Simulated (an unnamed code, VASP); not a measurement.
**Two plane-wave programs on Ti**

POSCAR

```
Ti
1.0
    4.6000000000      0.0000000000      0.0000000000
   -2.3000000000      3.9837168574      0.0000000000
    0.0000000000      0.0000000000      2.8200000000
Ti
3
Direct
    0.0000000000      0.0000000000      0.0000000000
    0.3333333333      0.6666666667      0.5000000000
    0.6666666667      0.3333333333      0.5000000000
```

Contents of INCAR.step1:

```
SYSTEM = Ti
PREC = Accurate ; ENCUT = 520
ISMEAR = 0 ; SIGMA = 0.1
LREAL = .FALSE. ; LASPH = .TRUE.
NELM = 100 ; NBANDS = 25
GGA = PE ; ALGO = Normal
EDIFF = 1E-4 ; LWAVE = .TRUE.
LCHARG = .FALSE.
```

The input INCAR.step2:

```
SYSTEM = Ti
PREC = Accurate ; ENCUT = 520
EDIFF = 1E-7 ; ISMEAR = 0
SIGMA = 0.1 ; LREAL = .FALSE.
LASPH = .TRUE. ; NELM = 100
ALGO = Normal ; ISIF = 2
LWAVE = .FALSE. ; LCHARG = .FALSE.
METAGGA = R2SCAN ; LMIXTAU = .TRUE.
NBANDS = 25 ; ISTART = 1
```

Contents of KPOINTS:

```
Automatic mesh
0
G
  6 6 6
  0 0 0
```

Input for the unnamed code:

```yaml
crystal:
  lattice:
    - [4.6, 0.0, 0.0]
    - [-2.3, 3.9837168574, 0.0]
    - [0.0, 0.0, 2.82]
  atoms:
    - { symbol: Ti, position: [0.0, 0.0, 0.0] }
    - { symbol: Ti, position: [0.3333333333, 0.6666666667, 0.5] }
    - { symbol: Ti, position: [0.6666666667, 0.3333333333, 0.5] }
basis:
  ecutwfc: 500
kpoints:
  mp_grid: { grid: [6, 6, 6] }
hamiltonian:
  xc: r2scan
scf:
  occupations: { method: gaussian, width: 0.1 }
output:
  forces: true
  stress: true
  eigenvalues: true
```

Alike in both runs: task single point; functional r2SCAN; k mesh 6 × 6 × 6; occupations gaussian, width 0.1 eV; no spin polarisation.

|  | VASP | unnamed code |
| --- | --- | --- |
| version | VASP 6.6.1 | unnamed code |
| potentials or method | VASP PAW PBE potentials, release 64 (Ti_sv) | scalar-relativistic, plane waves, PAW |
| plane-wave cutoff (eV) | 520 | 500 |
| valence electrons in the cell | 36 | 36 |

VASP gave:

```
gap on the k mesh at the Fermi level (eV)                     : none
pressure (GPa)                                                : -1.0
traceless stress, the component that is largest in VASP (GPa) : 1.02
```

What did the unnamed code give for the same quantities?

gap on the k mesh at the Fermi level (eV): none; pressure (GPa): -1.4; traceless stress, the component that is largest in VASP (GPa): 1.06.

VASP's potentials were made for PBE, not for r2SCAN. A gap of «none» marks a metal or a gap that the smearing closes. The functional is the same, so the differences come from potentials, cutoffs and numerics.

The k mesh is coarse, so the values compare programs but aren't converged.

How long it took:

|  | unnamed code | VASP |
| --- | --- | --- |
| wall time | 7 s | not given |
| run on | 1 thread | 1 core |
| processor | Intel Xeon Platinum 8259CL (Skylake/Cascade Lake) | AMD EPYC 7R43 (Zen 3) |
| launch command | `dft run input.yaml --threads 1 --pin off --max-ram 2560MiB --backend cpu --events-out ev --progress --plain --runs-dir out` | `mpirun -np 1 vasp_std > vasp.out` |

Each time is that of a single run on a host shared with other jobs, which can slow it. A run may also have computed things that aren't shown. The unnamed code was a development build.
